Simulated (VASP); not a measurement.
Here is a VASP 6.6.1 calculation.

File INCAR:

```
SYSTEM = CoPtO2
ALGO = Normal
EDIFF = 1E-6
ENCUT = 520
GGA = PE
ISIF = 2
ISMEAR = 0
LASPH = .True.
LCHARG = .False.
LREAL = .False.
LWAVE = .False.
NBANDS = 24
NELM = 80
PREC = Accurate
SIGMA = 0.05
```

Contents of KPOINTS:

```
k-points
0
Gamma
  14 14 14
  0 0 0
```

POSCAR

```
CoPtO2
1.0
    1.4100000000      0.8140638796      5.9360000000
   -1.4100000000      0.8140638796      5.9360000000
    0.0000000000     -1.6281277591      5.9360000000
Co Pt O
1 1 2
Direct
    0.5000000000      0.5000000000      0.5000000000
    0.0000000000      0.0000000000      0.0000000000
    0.8879154272      0.8879154272      0.8879154272
    0.1120845728      0.1120845728      0.1120845728
```

Potentials or basis: VASP PAW PBE potentials, release 64 (Co, Pt, O).

Command:

```console
$ cat potpaw_PBE.64/Co/POTCAR potpaw_PBE.64/Pt/POTCAR potpaw_PBE.64/O/POTCAR > POTCAR
$ mpirun -np 1 vasp_std > vasp.out
```

Q: What does it give for the pressure?

A: 7.4 GPa.

Q: Predict the largest force.

A: 0.014 eV/Å.

Forces in eV/Å, atoms in the order of the input:
```
Co   0.000  0.000  0.000
Pt   0.000  0.000  0.000
O    0.000  0.000  0.014
O    0.000  0.000 -0.014
```

Caveat: spin-orbit coupling is left out, which moves the levels of the heavy elements; an odd number of electrons without spin polarisation forces a metal; a magnetic or distorted state may lie lower; the run has no spin polarisation; semilocal functionals often make such compounds metallic where correlation or magnetic order opens a gap, which also shifts bond lengths. Spin polarisation is off, so any magnetic state and its effect on volume and gap are missing.

Cost: the PBE single point behind this (4 atoms in its input) took 35 min on one MPI rank of AMD EPYC 7R13. The host was shared with other jobs.
